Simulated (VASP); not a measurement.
A run of VASP 6.6.1:

File INCAR:

```
PREC = Accurate
ENCUT = 520
EDIFF = 1E-6
ISMEAR = 0
SIGMA = 0.2
LREAL = False
LASPH = True
NELM = 60
ALGO = Fast
ISIF = 2
LWAVE = False
LCHARG = False
GGA = PE
NBANDS = 29
```

Contents of KPOINTS:

```
regular mesh
0
Gamma
  6 6 2
```

Contents of POSCAR:

```
Al3Pt
1.0
    4.1419591516      0.0042102183      0.0010368505
   -2.0674055499      3.5861234320     -0.0008531560
    0.0024907148     -0.0017508040     10.0139567411
Al Pt
6 2
Direct
    0.3334343691      0.6669138397      0.1576190727
    0.3344947093      0.6664065741      0.6577732780
    0.6654858648      0.3335195005      0.3424044076
    0.6666090492      0.3332713928      0.8425767799
   -0.0003391075      0.0000853207     -0.0000950331
    0.0000894972     -0.0002822298      0.4999711220
   -0.0005042697      0.0001045476      0.2498952729
    1.0007298873     -0.0000189456      0.7498550999
```

Potentials or basis: VASP PAW PBE potentials, release 64 (Al, Pt).

Command:

```console
$ cat potpaw_PBE.64/Al/POTCAR potpaw_PBE.64/Pt/POTCAR > POTCAR
$ mpirun -np 1 vasp_std > vasp.out
```

Hardware: 1 thread of AMD EPYC 7R13 Processor (Zen 3), on a shared host.

Q: How long does it take, and how much memory?

A: Run time: 3.1 min on 1 thread of AMD EPYC 7R13 Processor (Zen 3), on a shared host, peak memory 0.32 GiB. Counts: scf iterations 15, k points 40.
